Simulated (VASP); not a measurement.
A run of VASP 6.6.1:

File INCAR:

```
SYSTEM = Si2W
ALGO = Normal
EDIFF = 1E-6
ENCUT = 500
GGA = PE
GGA_COMPAT = .FALSE.
ISIF = 2
ISMEAR = 0
LASPH = .TRUE.
LCHARG = .TRUE.
LELF = .TRUE.
LREAL = .FALSE.
LVHAR = .TRUE.
LWAVE = .FALSE.
NBANDS = 18
NELM = 120
PREC = Accurate
SIGMA = 0.1
```

Contents of KPOINTS:

```
k-points
0
G
  4 4 6
  0 0 0
```

The input POSCAR:

```
Si2W
1.0
    4.0514928500      0.0000000000      0.0000000000
    0.0000000000      4.0514928500      0.0000000000
    0.0000000000      0.0000000000      2.6689463500
Si W
2 1
Direct
    0.0000000000      0.5000000000      0.5000000000
    0.5000000000      0.0000000000      0.5000000000
    0.0000000000      0.0000000000      0.0000000000
```

Potentials or basis: VASP PAW PBE potentials, release 64 (Si, W_sv).

Command:

```bash
$ cat potpaw_PBE.64/Si/POTCAR potpaw_PBE.64/W_sv/POTCAR > POTCAR
$ mpirun -np 1 vasp_std > vasp.out
```

Hardware: 1 thread of Intel(R) Xeon(R) Platinum 8488C (Sapphire Rapids) (shared host).

**Question.** Estimate the wall time of this run.

**Answer.** Wall time 15 s on 1 thread of Intel(R) Xeon(R) Platinum 8488C (Sapphire Rapids), on a shared host, peak memory 0.15 GiB. Counts: scf iterations 13, k points 24.
